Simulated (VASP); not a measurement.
Set up this calculation in VASP 6.6.1, as the native input.

- Task: single point
- Functional: PBE
- Potentials or basis: VASP PAW PBE potentials, release 64 (La, Al, N)
- Cutoff: 600 eV
- k mesh: 6 × 6 × 6
- Occupations: gaussian, width 0.2 eV
- Spin: no spin polarisation
- Dipole correction: no
- Further INCAR settings: ALGO = Normal; EDIFF = 1e-06; NBANDS = 24

The structure of LaAl3N2 lies in POSCAR:

```
LaAl3N2
1.0
   -2.0784384486      2.0784384486      5.2316545325
    2.0784384486     -2.0784384486      5.2316545325
    2.0784384486      2.0784384486     -5.2316545325
La Al N
1 3 2
Direct
    0.0000000000      0.0000000000      0.0000000000
    0.7500000000      0.2500000000      0.5000000000
    0.5000000000      0.5000000000      0.0000000000
    0.2500000000      0.7500000000      0.5000000000
    0.7569058548      0.7569058548      0.0000000000
    0.2430941452      0.2430941452      0.0000000000
```

The cell was generated, and may not be a known phase.

The input as run:

INCAR

```
SYSTEM = LaAl3N2
  ALGO = Normal
  EDIFF = 1E-6
  ENCUT = 600
  GGA = PE
  GGA_COMPAT = .False.
  ISIF = 2
  ISMEAR = 0
  LASPH = .True.
  LCHARG = .False.
  LMAXMIX = 6
  LREAL = .False.
  LWAVE = .False.
  NBANDS = 24
  NELM = 200
  PREC = Accurate
  SIGMA = 0.2
```

KPOINTS

```
k-points
0
Gamma
  6 6 6
  0 0 0
```

Potentials or basis: VASP PAW PBE potentials, release 64 (La, Al, N).

Launch:

```console
$ cat potpaw_PBE.64/La/POTCAR potpaw_PBE.64/Al/POTCAR potpaw_PBE.64/N/POTCAR > POTCAR
$ mpirun -np 1 vasp_std > vasp.out
```

Results of the run:

| Quantity | Value |
| --- | --- |
| Pressure | -0.1 GPa |
| Largest force | 0.031 eV/Å |
| Band gap on the k mesh | zero (bands 15 and 16 overlap by 0.49 eV) |

Caveat: spin-orbit coupling is left out, which moves the levels of the heavy elements.

Wall time 2.2 min on 1 thread of Intel Xeon 8481C, with other jobs on the host, peak memory 0.4 GiB.
